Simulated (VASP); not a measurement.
# GaSe (P6_3/mmc) in VASP: further runs

The runs below take GaSe through single point, with r2SCAN.

Program: VASP 6.6.1. These are calculated values, not measurements. Logs are shortened: lines on timing, memory, paths and dates and some standing lists are left out, and cuts for length are marked.

### 1 The cell of the first run

The structure is hexagonal, space group P6_3/mmc (No. 194). The conventional cell has a = 3.773 Å, b = 3.773 Å, c = 16.526 Å, α = 90.00°, β = 90.00°, γ = 120.00°. Ga (site symmetry 3m) has 1 Ga at 2.44 Å and 3 Se at 2.47 Å within 3.2 Å. Within 3.3 Å of Se (site symmetry 3m) lie 3 Ga at 2.47 Å.

### 2 Single point, r2SCAN

Input file POSCAR:

```
GaSe
1.0
    3.7725747100      0.0000000000      0.0000000000
   -1.8862873600      3.2671455400      0.0000000000
    0.0000000000      0.0000000000     16.5256095800
Ga Se
4 4
Direct
    0.3333333300      0.6666666700      0.1761417700
    0.6666666700      0.3333333300      0.6761417700
    0.6666666700      0.3333333300      0.8238582300
    0.3333333300      0.6666666700      0.3238582300
    0.3333333300      0.6666666700      0.6061295400
    0.6666666700      0.3333333300      0.1061295400
    0.6666666700      0.3333333300      0.3938704600
    0.3333333300      0.6666666700      0.8938704600
```

Input file INCAR.step1:

```
SYSTEM = GaSe
ALGO = Normal
EDIFF = 1E-5
ENCUT = 550
GGA = PE
GGA_COMPAT = .FALSE.
ISMEAR = 0
LASPH = .TRUE.
LCHARG = .FALSE.
LREAL = .FALSE.
LWAVE = .TRUE.
NBANDS = 48
NELM = 120
PREC = Accurate
SIGMA = 0.1
```

Input file INCAR.step2:

```
SYSTEM = GaSe
ALGO = Normal
EDIFF = 1E-6
ENCUT = 550
GGA_COMPAT = .FALSE.
ISIF = 2
ISMEAR = 0
ISTART = 1
LASPH = .TRUE.
LCHARG = .TRUE.
LELF = .TRUE.
LMIXTAU = .TRUE.
LREAL = .FALSE.
LVHAR = .TRUE.
LWAVE = .FALSE.
METAGGA = R2SCAN
NBANDS = 48
NELM = 120
PREC = Accurate
SIGMA = 0.1
```

Input file KPOINTS:

```
k-points
0
G
  6 6 1
  0 0 0
```

Potentials or basis: VASP PAW PBE potentials, release 64 (Ga_d, Se).

Command:

```
$ cat potpaw_PBE.64/Ga_d/POTCAR potpaw_PBE.64/Se/POTCAR > POTCAR
$ cp INCAR.step1 INCAR
$ mpirun -np 1 vasp_std > vasp.out
$ cp INCAR.step2 INCAR
$ mpirun -np 1 vasp_std > vasp.out
```

OUTCAR:

```text
SYSTEM = GaSe
   EDIFF = 1E-6
   ENCUT = 550
   ISIF = 2
   ISMEAR = 0
   ISTART = 1
   LASPH = .TRUE.
   LREAL = .FALSE.
   METAGGA = R2SCAN
   NELM = 120
   PREC = Accurate

 ion  position               nearest neighbor table
   1  0.333  0.667  0.176-   4 2.44   6 2.47   6 2.47   6 2.47
   2  0.667  0.333  0.676-   3 2.44   5 2.47   5 2.47   5 2.47
   3  0.667  0.333  0.824-   2 2.44   8 2.47   8 2.47   8 2.47
   4  0.333  0.667  0.324-   1 2.44   7 2.47   7 2.47   7 2.47
   5  0.333  0.667  0.606-   2 2.47   2 2.47   2 2.47
   6  0.667  0.333  0.106-   1 2.47   1 2.47   1 2.47
   7  0.667  0.333  0.394-   4 2.47   4 2.47   4 2.47
   8  0.333  0.667  0.894-   3 2.47   3 2.47   3 2.47

  LATTYP: Found a hexagonal cell.
 ALAT       =     3.7725747100
 C/A-ratio  =     4.3804591957

  Lattice vectors:

 A1 = (   3.7725747100,   0.0000000000,   0.0000000000)
 A2 = (  -1.8862873600,   3.2671455400,   0.0000000000)
 A3 = (   0.0000000000,   0.0000000000,  16.5256095800)

Analysis of symmetry for initial positions (statically):
=====================================================================
 Subroutine PRICEL returns:
 Original cell was already a primitive cell.

 Routine SETGRP: Setting up the symmetry group for a
 hexagonal supercell.

 Subroutine GETGRP returns: Found 24 space group operations
 (whereof 12 operations were pure point group operations)
 out of a pool of 24 trial point group operations.

The static configuration has the point symmetry D_3d.
 The point group associated with its full space group is D_6h.

Analysis of symmetry for dynamics (positions and initial velocities):
=====================================================================
 Subroutine PRICEL returns:
 Original cell was already a primitive cell.

 Routine SETGRP: Setting up the symmetry group for a
 hexagonal supercell.

 Subroutine GETGRP returns: Found 24 space group operations
 (whereof 12 operations were pure point group operations)
 out of a pool of 24 trial point group operations.

The dynamic configuration has the point symmetry D_3d.
 The point group associated with its full space group is D_6h.

 Subroutine INISYM returns: Found 24 space group operations
 (whereof 12 operations are pure point group operations),
 and found     1 'primitive' translations

----------------------------------------------------------------------------------------

                                     Primitive cell

  volume of cell :     203.6872

  direct lattice vectors                    reciprocal lattice vectors
     3.772574710  0.000000000  0.000000000     0.265070960  0.153038790  0.000000000
    -1.886287360  3.267145540  0.000000000     0.000000000  0.306077580  0.000000000
     0.000000000  0.000000000 16.525609580     0.000000000  0.000000000  0.060512140

  length of vectors
     3.772574710  3.772574716 16.525609580     0.306077580  0.306077580  0.060512140

  position of ions in fractional coordinates (direct lattice)
     0.333333330  0.666666670  0.176141770
     0.666666670  0.333333330  0.676141770
     0.666666670  0.333333330  0.823858230
     0.333333330  0.666666670  0.323858230
     0.333333330  0.666666670  0.606129540
     0.666666670  0.333333330  0.106129540
     0.666666670  0.333333330  0.393870460
     0.333333330  0.666666670  0.893870460

  ion indices of the primitive-cell ions
   primitive index   ion index
                 1           1
                 2           2
                 3           3
                 4           4
                 5           5
                 6           6
                 7           7
                 8           8

----------------------------------------------------------------------------------------

 KPOINTS: k-points

Automatic generation of k-mesh.
 Grid dimensions read from file:
 generate k-points for:    6    6    1

 Generating k-lattice:

  Cartesian coordinates                     Fractional coordinates (reciprocal lattice)
     0.044178493  0.025506465  0.000000000     0.166666667 -0.000000000  0.000000000
     0.000000000  0.051012930  0.000000000     0.000000000  0.166666667  0.000000000
     0.000000000  0.000000000  0.060512140     0.000000000  0.000000000  1.000000000

  Length of vectors
     0.051012930  0.051012930  0.060512140

  Shift w.r.t. Gamma in fractional coordinates (k-lattice)
     0.000000000  0.000000000  0.000000000

 Subroutine IBZKPT returns following result:
 ===========================================

 Found      7 irreducible k-points:

 Following reciprocal coordinates:
            Coordinates               Weight
  0.000000  0.000000  0.000000      1.000000
  0.166667  0.000000  0.000000      6.000000
  0.333333  0.000000  0.000000      6.000000
  0.500000  0.000000  0.000000      3.000000
  0.166667  0.166667  0.000000      6.000000
  0.333333  0.166667  0.000000     12.000000
  0.333333  0.333333  0.000000      2.000000
   k-points           NKPTS =      7   k-points in BZ     NKDIM =      7   number of bands    NBANDS=     48
   number of dos      NEDOS =    301   number of ions     NIONS =      8
   total plane-waves  NPLWV = 113400
   dimension x,y,z NGX =    30 NGY =   30 NGZ =  126
   dimension x,y,z NGXF=    60 NGYF=   60 NGZF=  252
   ions per type =               4   4
   NGX,Y,Z   is equivalent  to a cutoff of  13.22, 13.22, 12.68 a.u.
   NGXF,Y,Z  is equivalent  to a cutoff of  26.44, 26.44, 25.35 a.u.
 SYSTEM =  GaSe
   PREC   = accura    normal or accurate (medium, high low for compatibility)
   ISTART =      1    job   : 0-new  1-cont  2-samecut
   ICHARG =      0    charge: 1-file 2-atom 10-const
   ISPIN  =      1    spin polarized calculation?
   LNONCOLLINEAR =      F non collinear calculations
   LSORBIT =      F    spin-orbit coupling
   LASPH  =      T    aspherical Exc in radial PAW
   ENCUT  =  550.0 eV  40.42 Ry    6.36 a.u.   7.21  7.21 31.60*2*pi/ulx,y,z
   NELM   =    120;   NELMIN=  2; NELMDL=  0     # of ELM steps
   EDIFF  = 0.1E-05   stopping-criterion for ELM
   LREAL  =      F    real-space projection
   EDIFFG = 0.1E-04   stopping-criterion for IOM
   NSW    =      0    number of steps for IOM
   IBRION =     -1    ionic relax: 0-MD 1-quasi-New 2-CG
   NFREE  =      0    steps in history (QN), initial steepest desc. (CG)
   ISIF   =      2    stress and relaxation
   ISYM   =      2    0-nonsym 1-usesym 2-fastsym
   POTIM  = 0.5000    time-step for ionic-motion
   TEBEG  =    0.0;   TEEND  =   0.0 temperature during run
   PSTRESS=    0.0 pullay stress
   NELECT =      76.0000    total number of electrons
   NUPDOWN=      -1.0000    fix difference up-down
   EMIN   =  10.00;   EMAX   =-10.00  energy-range for DOS
   EFERMI =   0.00;   METHOD = LEGACY
   ISMEAR =     0;   SIGMA  =   0.10  broadening in eV -4-tet -1-fermi 0-gaus
   EFERMI_NEDOS =   21; number of points for ismear=-14 and -15
   IALGO  =     38    algorithm
   IMIX   =      4    mixing-type and parameters
     AMIX     =   0.40;   BMIX     =  1.00
     AMIX_MAG =   1.60;   BMIX_MAG =  1.00
  volume/ion in A,a.u.               =      25.46       171.82
  Fermi-wavevector in a.u.,A,eV,Ry     =   1.178577  2.227188 18.899099  1.389045
  Thomas-Fermi vector in A             =   2.314904
   LORBIT       =      0    0 simple, 1 ext, 2 COOP (PROOUT), +10 PAW based schemes
   METAGGA = R2SCAN    functional components
   LHFCALC =     F    Hartree Fock is set to
   AEXX    =    0.0000 exact exchange contribution
   IVDW    =     0    specifies the selected vdW correction
   LEPSILON=     F    determine dielectric tensor
   LRPA    =     F    only Hartree local field effects (RPA)
 non-spin polarized calculation
 Gauss-broadening in eV      SIGMA  =   0.10
  energy-cutoff  :      550.00
  volume of cell :      203.69
 maximum number of plane-waves:      5997
 NGX is ok and might be reduce to    30

 number of electron      76.0000019 magnetization

 Free energy of the ion-electron system (eV)
  ---------------------------------------------------
  ext. energy  EPLUGINS =         0.00000000
  ---------------------------------------------------
  free energy    TOTEN  =      -108.49951308 eV

  energy without entropy =     -108.49951308  energy(sigma->0) =     -108.49951308

 E-fermi :   3.1645     XC(G=0):  -9.6328

 val. band max:        2.6970938088   @ k =   0.0000   0.0000   0.0000
 cond. band min:       4.2107797324   @ k =   0.0000   0.0000   0.0000
 fundamental gap:      1.5136859236
 Fermi energy:         3.1645030061

 k-point     1 :       0.0000    0.0000    0.0000
  band No.  band energies     occupation
      1     -12.8028      2.00000
      2     -12.8021      2.00000
      3     -12.6751      2.00000
      4     -12.6751      2.00000
      5     -12.6750      2.00000
      6     -12.6750      2.00000
[... 40 lines left out ...]
     47       8.5555      0.00000
     48       8.5555      0.00000

 k-point     2 :       0.1667    0.0000    0.0000
  band No.  band energies     occupation
      1     -12.8160      2.00000
      2     -12.8135      2.00000
      3     -12.7367      2.00000
      4     -12.7336      2.00000
      5     -12.7011      2.00000
      6     -12.6949      2.00000
[... 40 lines left out ...]
     47       7.8982      0.00000
     48       8.2765      0.00000

 k-point     3 :       0.3333    0.0000    0.0000
  band No.  band energies     occupation
      1     -12.8787      2.00000
      2     -12.8745      2.00000
      3     -12.7959      2.00000
      4     -12.7907      2.00000
      5     -12.7592      2.00000
      6     -12.7584      2.00000
[... 40 lines left out ...]
     47       7.7757      0.00000
     48       7.9038      0.00000

 k-point     4 :       0.5000    0.0000    0.0000
  band No.  band energies     occupation
      1     -12.9088      2.00000
      2     -12.9065      2.00000
      3     -12.8280      2.00000
      4     -12.8252      2.00000
      5     -12.7582      2.00000
      6     -12.7578      2.00000
[... 40 lines left out ...]
     47       7.6237      0.00000
     48       7.8964      0.00000

 k-point     5 :       0.1667    0.1667    0.0000
  band No.  band energies     occupation
      1     -12.8596      2.00000
      2     -12.8550      2.00000
      3     -12.7753      2.00000
      4     -12.7693      2.00000
      5     -12.7587      2.00000
      6     -12.7575      2.00000
[... 40 lines left out ...]
     47       8.1309      0.00000
     48       8.4761      0.00000

 k-point     6 :       0.3333    0.1667    0.0000
  band No.  band energies     occupation
      1     -12.9018      2.00000
      2     -12.8993      2.00000
      3     -12.8242      2.00000
      4     -12.8212      2.00000
      5     -12.7586      2.00000
      6     -12.7582      2.00000
[... 40 lines left out ...]
     47       7.9006      0.00000
     48       8.0769      0.00000

 k-point     7 :       0.3333    0.3333    0.0000
  band No.  band energies     occupation
      1     -12.9076      2.00000
      2     -12.9076      2.00000
      3     -12.8336      2.00000
      4     -12.8336      2.00000
      5     -12.7577      2.00000
      6     -12.7577      2.00000
[... 40 lines left out ...]
     47       9.4135      0.00000
     48       9.4135      0.00000

------------------------ aborting loop because EDIFF is reached ----------------------------------------

  FORCE on cell =-STRESS in cart. coord.  units (eV):
  Direction    XX          YY          ZZ          XY          YZ          ZX
  --------------------------------------------------------------------------------------
  -------------------------------------------------------------------------------------
  Total        0.0440187      0.0440187     -0.0236064     -0.0000000      0.0000000      0.0000000
  in kB        0.3462457      0.3462457     -0.1856847     -0.0000000      0.0000000      0.0000000
  external PRESSURE =       0.1689356 kB  Pullay stress =       0.0000000 kB

 VOLUME and BASIS-vectors are now :
 -----------------------------------------------------------------------------
  energy-cutoff  :      550.00
  volume of cell :      203.69
      direct lattice vectors                 reciprocal lattice vectors
     3.772574710  0.000000000  0.000000000     0.265070960  0.153038790  0.000000000
    -1.886287360  3.267145540  0.000000000     0.000000000  0.306077580  0.000000000
     0.000000000  0.000000000 16.525609580     0.000000000  0.000000000  0.060512140

 POSITION                                       TOTAL-FORCE (eV/Angst)
 -----------------------------------------------------------------------------------
     -0.00000      2.17810      2.91085         0.000000      0.000000     -0.003865
      1.88629      1.08905     11.17365        -0.000000     -0.000000     -0.003865
      1.88629      1.08905     13.61476        -0.000000     -0.000000      0.003865
     -0.00000      2.17810      5.35195        -0.000000      0.000000      0.003865
     -0.00000      2.17810     10.01666         0.000000     -0.000000      0.037882
      1.88629      1.08905      1.75386        -0.000000      0.000000      0.037882
      1.88629      1.08905      6.50895         0.000000      0.000000     -0.037882
     -0.00000      2.17810     14.77175         0.000000     -0.000000     -0.037882
 -----------------------------------------------------------------------------------
    total drift:                               -0.000017      0.000010     -0.000005

  FREE ENERGIE OF THE ION-ELECTRON SYSTEM (eV)
  ---------------------------------------------------
  free  energy   TOTEN  =      -108.4995130781 eV

  energy  without entropy=     -108.4995130781  energy(sigma->0) =     -108.49951308
```

Wall time 8.8 min (1 thread of AMD EPYC 9755, shared host); peak memory 0.35 GiB.

Results:

```yaml
Free_energy: -108.4995 eV
Pressure: 0.0 GPa
Largest_force: 0.038 eV/Å
Band_gap_on_the_k_mesh: 1.51 eV
```

Forces in eV/Å, atoms in the order of the input:
```
Ga   0.000  0.000 -0.004
Ga   0.000  0.000 -0.004
Ga   0.000  0.000  0.004
Ga   0.000  0.000  0.004
Se   0.000  0.000  0.038
Se   0.000  0.000  0.038
Se   0.000  0.000 -0.038
Se   0.000  0.000 -0.038
```

Levels at points of the mesh, in eV from the valence-band top:
| k point | band 36 | band 37 | band 38 | band 39 | band 40 | band 41 |
| --- | --- | --- | --- | --- | --- | --- |
| (0.00, 0.00, 0.00) | -1.18 | -1.18 | 0.00 | 1.51 | 2.25 | 2.74 |
| (0.50, 0.00, 0.00) | -2.24 | -2.20 | -1.82 | 1.67 | 1.78 | 2.18 |

Caveat: the PAW data sets were made with another functional, which shifts forces and pressure a little. A k mesh can miss the band edges.

(Continued in part 2 of 2.)
